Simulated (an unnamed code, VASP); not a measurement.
**Two plane-wave programs on BiTe**

File INCAR:

```
PREC     = Accurate       # precision mode
ENCUT    = 520            # plane-wave cutoff, eV
EDIFF    = 1E-7           # SCF threshold, eV
ISMEAR   = 0              # smearing method
SIGMA    = 0.15           # smearing width, eV
LREAL    = F              # projectors in reciprocal space
LASPH    = T              # aspherical terms in the spheres
NELM     = 60             # most SCF steps
ALGO     = Normal         # electronic algorithm
ISIF     = 2              # what is computed and relaxed
LWAVE    = F              # write WAVECAR
LCHARG   = T              # write CHGCAR
GGA      = PS             # functional
LELF     = T              # ELF
LVHAR    = T            
NBANDS   = 18             # bands
```

The input KPOINTS:

```
Automatic mesh
0
Gamma
  18 18 18
```

File POSCAR:

```
BiTe
1.0
    2.4321170278      1.4041834207      3.1093293297
   -2.4321170278      1.4041834207      3.1093293297
    0.0000000000     -2.8083668414      3.1093293297
Bi Te
1 1
Direct
    0.5000000000      0.5000000000      0.5000000000
    0.0000000000      0.0000000000      0.0000000000
```

Input for the unnamed code:

```yaml
crystal:
  lattice:
    - [2.4321170278, 1.4041834207, 3.1093293297]
    - [-2.4321170278, 1.4041834207, 3.1093293297]
    - [0.0, -2.8083668414, 3.1093293297]
  atoms:
    - { symbol: Bi, position: [0.5, 0.5, 0.5] }
    - { symbol: Te, position: [0.0, 0.0, 0.0] }
basis:
  ecutwfc: 420
kpoints:
  mp_grid: { grid: [18, 18, 18] }
hamiltonian:
  xc: pbesol
scf:
  occupations: { method: gaussian, width: 0.15 }
output:
  forces: true
  stress: true
  eigenvalues: true
```

Alike in both runs: task single point; functional PBEsol; k mesh 18 × 18 × 18; occupations gaussian, width 0.15 eV; no spin polarisation.

|  | VASP | unnamed code |
| --- | --- | --- |
| version | VASP 6.6.1 | unnamed code |
| potentials or method | VASP PAW PBE potentials, release 64 (Bi_d, Te) | scalar-relativistic, plane waves, PAW |
| plane-wave cutoff (eV) | 520 | 420 |
| valence electrons in the cell | 21 | 31 |

|  | VASP | unnamed code | unnamed code less VASP |
| --- | --- | --- | --- |
| gap on the k mesh at the Fermi level (eV) | none | none | - |
| pressure (GPa) | -0.5 | -0.5 | +0.02 |
| traceless stress, the component that is largest in VASP (GPa) | 0.66 | 0.67 | +0.004 |

VASP's potentials were made for PBE, not for PBEsol. A gap of «none» marks a metal or a gap that the smearing closes. VASP's potentials hold 21 valence electrons a cell and the unnamed code's 31, so a difference there can come from the potentials and not from the codes.

Neither program's run includes spin-orbit coupling.

How long it took:

|  | unnamed code | VASP |
| --- | --- | --- |
| wall time | 17 s | not given |
| run on | 1 thread | 1 core |
| processor | Intel Xeon 6975P-C (Granite Rapids) | Intel Xeon Platinum 8488C (Sapphire Rapids) |
| launch command | `dft run input.yaml --threads 1 --pin off --max-ram 2560MiB --backend cpu --events-out ev --progress --plain --runs-dir out` | `mpirun -np 1 vasp_std > vasp.out` |

Each time is that of a single run on a shared host, so it is rough. A time includes anything else that the run computed. The unnamed code was a development build. These times show the scale of the cost.
